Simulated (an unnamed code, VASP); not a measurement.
One calculation of Te2Mo, two programs

File POSCAR:

```
Te2Mo
1.0
    3.4545206481      0.0000000000      0.0000000000
   -1.7272603240      2.9917026392      0.0000000000
    0.0000000000      0.0000000000     31.5341825584
Mo Te
1 2
Direct
    0.3333333333      0.6666666667      0.2854045759
    0.6666666667      0.3333333333      0.3434055436
    0.6666666667      0.3333333333      0.2274036083
```

Contents of INCAR.step1:

```
PREC     = Accurate       # precision mode
ENCUT    = 520            # plane-wave cutoff, eV
ISMEAR   = 0              # smearing method
SIGMA    = 0.01           # smearing width, eV
LREAL    = False          # projectors in reciprocal space
LASPH    = True           # aspherical terms in the spheres
NELM     = 80             # most SCF steps
LDIPOL   = True         
IDIPOL   = 3            
DIPOL    = 0.5 0.5 0.285
NBANDS   = 20             # bands
GGA      = PE             # functional
ALGO     = Normal         # electronic algorithm
EDIFF    = 1E-4           # SCF threshold, eV
LWAVE    = True           # write WAVECAR
LCHARG   = False          # write CHGCAR
```

Contents of INCAR.step2:

```
PREC     = Accurate       # precision mode
ENCUT    = 520            # plane-wave cutoff, eV
EDIFF    = 1E-7           # SCF threshold, eV
ISMEAR   = 0              # smearing method
SIGMA    = 0.01           # smearing width, eV
LREAL    = False          # projectors in reciprocal space
LASPH    = True           # aspherical terms in the spheres
NELM     = 80             # most SCF steps
ALGO     = Normal         # electronic algorithm
ISIF     = 2              # what is computed and relaxed
LWAVE    = False          # write WAVECAR
LCHARG   = False          # write CHGCAR
LDIPOL   = True         
IDIPOL   = 3            
DIPOL    = 0.5 0.5 0.285
METAGGA  = R2SCAN         # meta-GGA
LMIXTAU  = True         
NBANDS   = 20             # bands
ISTART   = 1
```

File KPOINTS:

```
regular mesh
0
Gamma
  12 12 1
```

Input for the unnamed code:

```yaml
crystal:
  lattice:
    - [3.4545206481, 0.0, 0.0]
    - [-1.727260324, 2.9917026392, 0.0]
    - [0.0, 0.0, 31.5341825584]
  atoms:
    - { symbol: Mo, position: [0.3333333333, 0.6666666667, 0.2854045759] }
    - { symbol: Te, position: [0.6666666667, 0.3333333333, 0.3434055436] }
    - { symbol: Te, position: [0.6666666667, 0.3333333333, 0.2274036083] }
  periodic: [true, true, false]
kpoints:
  mp_grid: { grid: [12, 12, 1] }
  band_path:
    path:
      - [0.0, 0.0, 0.0]
      - [0.5, 0.0, 0.0]
      - [0.3333333333, 0.3333333333, 0.0]
      - [0.190104, 0.190104, 0.0]
    npoints: 1
hamiltonian:
  xc: r2scan
scf:
  occupations: { method: fixed }
  n_extra_bands: 4
output:
  forces: true
  stress: true
  eigenvalues: true
```

Change from the starting cell: hydrostatic strain -3.0%.

Alike in both runs: task single point; functional r2SCAN; k mesh 12 × 12 × 1; no spin polarisation.

|  | VASP | unnamed code |
| --- | --- | --- |
| version | VASP 6.6.1 | unnamed code |
| potentials or method | VASP PAW PBE potentials, release 64 (Mo_sv, Te) | plane waves, PAW |
| plane-wave cutoff (eV) | 520 | 500 |
| occupations | gaussian, width 0.01 eV | fixed |
| valence electrons in the cell | 26 | 46 |

The unnamed code gave:

```
gap on the k mesh at the Fermi level (eV) : 1.34
rms of the force components (eV/Å)        : 0.001
```

Problem. Which values does VASP return?

Solution. gap on the k mesh at the Fermi level (eV): 1.34; rms of the force components (eV/Å): 0.013.

VASP's potentials were made for PBE, not for r2SCAN. Atom by atom the forces differ by 0.012 eV/Å (rms over components). VASP's potentials hold 26 valence electrons a cell and the unnamed code's 46, so a difference there can come from the potentials and not from the codes.

Spin-orbit coupling is off throughout.

How long it took:

- unnamed code: 12 s of wall time on 4 threads of an Arm Neoverse V2, started by `dft run input.yaml --threads 4 --pin off --max-ram 5529MiB --backend cpu --events-out ev --progress --plain --runs-dir out`.

Each time is that of a single run on a host shared with other jobs, which can slow it. A time includes anything else that the run computed. The unnamed code was a development build. These times show the scale of the cost.
